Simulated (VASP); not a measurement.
Crystal: Rb.

```
CELL_PARAMETERS angstrom
2.47718 -6.94463 0.00000
2.47718 6.94463 0.00000
0.00000 0.00000 5.41562
ATOMIC_POSITIONS crystal
Rb 0.86700 0.13300 0.25000
Rb 0.13300 0.86700 0.75000
```

| Item | Value |
| --- | --- |
| Program | VASP 6.6.1 |
| Task | relaxation of cell and atoms |
| Functional | PBE |
| Potentials or basis | VASP PAW PBE potentials, release 64 (Rb_sv) |
| Cutoff | 600 eV |
| k mesh | 12 × 12 × 10 |
| Occupations | gaussian, width 0.1 eV |
| Spin | no spin polarisation |

At the start: pressure 0.1 GPa; volume 93.17 Å³/atom.

Task: How do energy, volume and symmetry change on relaxing?

Result: Over 15 steps the energy falls by 15.1 meV/atom and the volume is 94.48 Å³/atom (+1.4 %); space group Cmcm (No. 63, to 0.1 Å) before and after.

Step by step:
| step | energy change (eV) | largest force (eV/Å) | pressure (GPa) | volume (Å³) |
| --- | --- | --- | --- | --- |
| 1 | 0.0000 | 0.0203 | 0.06 | 186.33 |
| 2 | -0.0024 | 0.0163 | 0.04 | 187.29 |
| 3 | -0.0083 | 0.0067 | 0.00 | 190.15 |
| 4 | -0.0144 | 0.0082 | -0.07 | 195.70 |
| 5 | -0.0148 | 0.0119 | -0.10 | 197.67 |
| 6 | -0.0188 | 0.0163 | -0.09 | 196.05 |
| 7 | -0.0267 | 0.0278 | -0.03 | 190.83 |
| 8 | -0.0275 | 0.0327 | 0.00 | 188.13 |
| 9 | -0.0275 | 0.0321 | -0.01 | 188.79 |
| 10 | -0.0290 | 0.0278 | 0.00 | 188.42 |
| 11 | -0.0296 | 0.0183 | 0.01 | 187.76 |
| 12 | -0.0297 | 0.0185 | 0.01 | 187.90 |
| 13 | -0.0298 | 0.0169 | 0.00 | 188.33 |
| 14 | -0.0300 | 0.0075 | -0.02 | 189.61 |
| 15 | -0.0302 | 0.0050 | -0.01 | 188.95 |

Final structure:
```
Rb
1.0
     2.39209   -7.99566    0.00000
     2.39209    7.99566    0.00000
     0.00000    0.00000    4.93954
Rb
2
Direct
  0.86801 0.13199 0.25000
  0.13199 0.86801 0.75000
```

The PBE cell relaxation behind this (2 atoms in its input) needed 76 min of wall time on 2 MPI ranks of AMD EPYC 9R45 (Zen 5). The command was `mpirun -np 2 vasp_std > vasp.out`. The host was shared with other jobs.
